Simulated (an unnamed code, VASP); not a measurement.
One calculation of GaN, two programs

```
CELL_PARAMETERS angstrom
4.50700 0.00000 0.00000
0.00000 2.25350 -2.25350
0.00000 7.11406 7.11406
ATOMIC_POSITIONS crystal
Ga 0.00000 0.00000 0.87109
Ga 0.50000 0.50000 0.07918
Ga 0.00000 0.00000 0.23756
Ga 0.50000 0.50000 0.39594
Ga 0.00000 0.00000 0.55433
Ga 0.50000 0.50000 0.71271
N 0.75000 0.00000 0.39594
N 0.25000 0.50000 0.55433
N 0.75000 0.00000 0.71271
N 0.25000 0.50000 0.87109
N 0.75000 0.00000 0.07918
N 0.25000 0.50000 0.23756
```

Alike in both runs: task single point; functional r2SCAN; k mesh 6 × 8 × 3; occupations gaussian, width 0.05 eV; no spin polarisation.

```csv
,VASP,unnamed code
version,VASP 6.6.1,unnamed code
potentials or method,"VASP PAW PBE potentials, release 64 (Ga_d, N), cutoff 520 eV","scalar-relativistic, plane waves, PAW"
valence electrons in the cell,108,108
```

```tsv
	VASP	unnamed code	unnamed code less VASP
gap on the k mesh at the Fermi level (eV)	1.68	1.69	+0.010
least direct gap on the mesh (eV)	1.68	1.69	+0.010
pressure (GPa)	-5.1	-6.0	-0.87
traceless stress, the component that is largest in VASP (GPa)	-4.71	-4.62	+0.089
rms of the force components (eV/Å)	0.496	0.481	-0.0153
```

VASP's potentials were made for PBE, not for r2SCAN. Atom by atom the forces differ by 0.023 eV/Å (rms over components).

Cost of the runs:

|  | VASP | unnamed code |
| --- | --- | --- |
| wall time | not given | 18 s |
| run on | 1 core | 2 threads |
| processor | Intel Xeon 6975P-C (Granite Rapids) | Intel Xeon 6975P-C (Granite Rapids) |
| launch command | `mpirun -np 1 vasp_std > vasp.out` | `dft run input.yaml --threads 2 --pin off --max-ram 5120MiB --backend cpu --events-out ev --progress --plain --runs-dir out` |

Each run was timed once on a shared host, so it is rough. A time includes anything else that the run computed. The unnamed code was a development build.
